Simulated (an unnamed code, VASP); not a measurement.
**Tc in VASP and in the unnamed code**

```xyz
1
Lattice="0.0000 1.9500 1.9500 1.9500 0.0000 1.9500 1.9500 1.9500 0.0000" Properties=species:S:1:pos:R:3 pbc="T T T"
Tc    0.0000    0.0000    0.0000
```

Alike in both runs: functional PBEsol; k mesh 7 × 7 × 7; occupations fermi-dirac, width 0.05 eV; no spin polarisation.

|  | VASP | unnamed code |
| --- | --- | --- |
| version | VASP 6.6.1 | unnamed code |
| potentials or method | VASP PAW PBE potentials, release 64 (Tc_pv) | unnamed-code PAW earlier set |
| plane-wave cutoff (eV) | 520 | 500 |
| valence electrons in the cell | 13 | 15 |
| task | single point | projected density of states |

|  | VASP | unnamed code | unnamed code less VASP |
| --- | --- | --- | --- |
| gap on the k mesh at the Fermi level (eV) | none | none | - |
| pressure (GPa) | -15.6 | -14.9 | +0.62 |

VASP's potentials were made for PBE, not for PBEsol. A gap of «none» marks a metal or a gap that the smearing closes. VASP's potentials hold 13 valence electrons a cell and the unnamed code's 15, so a difference there can come from the potentials and not from the codes.

The k mesh is coarse, so the values compare programs but aren't converged.

Run times:

- unnamed code: 0.63 s of wall time on 2 threads of an Arm Neoverse V1, started by `dft run input.yaml --threads 2 --pin off --max-ram 5632MiB --backend cpu --events-out ev --progress --plain --runs-dir out`.

Each run was timed once on a shared host, so it is rough. A run may also have computed things that aren't shown. The unnamed code was a development build. These times show the scale of the cost.
